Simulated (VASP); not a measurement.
# Rb3ClO: single point with LDA

The system is Rb3ClO.

```
Rb Cl O
1.0
     5.53368    0.00000    0.00000
     0.00000    5.53368    0.00000
     0.00000    0.00000    5.53368
Rb Cl O
3 1 1
Direct
  0.00000 0.00000 0.50000
  0.00000 0.50000 0.00000
  0.50000 0.00000 0.00000
  0.50000 0.50000 0.50000
  0.00000 0.00000 0.00000
```

| Item | Value |
| --- | --- |
| Program | VASP 6.6.1 |
| Task | single point |
| Functional | LDA |
| Potentials or basis | VASP PAW LDA potentials, release 64 (Rb_sv, Cl, O) |
| Cutoff | 600 eV |
| k mesh | 4 × 4 × 4 |
| Occupations | gaussian, width 0.1 eV |
| Spin | no spin polarisation |

The pressure is -2.3 GPa and the band gap on the k mesh is 0.27 eV.

Levels at points of the mesh, in eV from the valence-band top:
```csv
k point,band 18,band 19,band 20,band 21,band 22,band 23
"(0.00, 0.00, 0.00)",0.00,0.00,0.00,0.27,2.21,2.21
"(0.50, 0.00, 0.00)",-0.90,-0.10,-0.10,1.92,2.35,3.34
"(0.50, 0.50, 0.00)",-0.99,-0.99,-0.19,3.28,3.48,3.48
"(0.50, 0.50, 0.50)",-1.15,-1.15,-1.15,2.87,3.24,3.24
```

It used 74 s of CPU time on 1 thread of Intel Xeon 8481C (shared host).

Caveat: semilocal functionals underestimate gaps, and a narrow one can read as zero.
